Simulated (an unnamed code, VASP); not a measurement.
# Two plane-wave programs on Tl

```xyz
1
Lattice="-1.9560 1.9560 1.9560 1.9560 -1.9560 1.9560 1.9560 1.9560 -1.9560" Properties=species:S:1:pos:R:3 pbc="T T T"
Tl    0.0000    0.0000    0.0000
```

Alike in both runs: functional r2SCAN; k mesh 10 × 10 × 10; occupations fermi-dirac, width 0.05 eV; no spin polarisation.

```csv
,VASP,unnamed code
version,VASP 6.6.1,unnamed code
potentials or method,"VASP PAW PBE potentials, release 64 (Tl_d)",unnamed-code PAW
plane-wave cutoff (eV),520,500
valence electrons in the cell,13,13
task,single point,band structure
```

```csv
,VASP,unnamed code,unnamed code less VASP
gap on the k mesh at the Fermi level (eV),none,none,-
pressure (GPa),0.0,0.1,+0.04
```

VASP's potentials were made for PBE, not for r2SCAN. A gap of «none» marks a metal or a gap that the smearing closes.

Spin-orbit coupling is off throughout.

How long it took:

- unnamed code: 3 s of wall time on 2 threads of an Intel Xeon Platinum 8488C (Sapphire Rapids), started by `dft run input.yaml --threads 2 --pin off --max-ram 5632MiB --backend cpu --events-out ev --progress --plain --runs-dir out`.

Each time is that of a single run on a shared host, so it is rough. A run may also have computed things that aren't shown. The unnamed code was a development build.
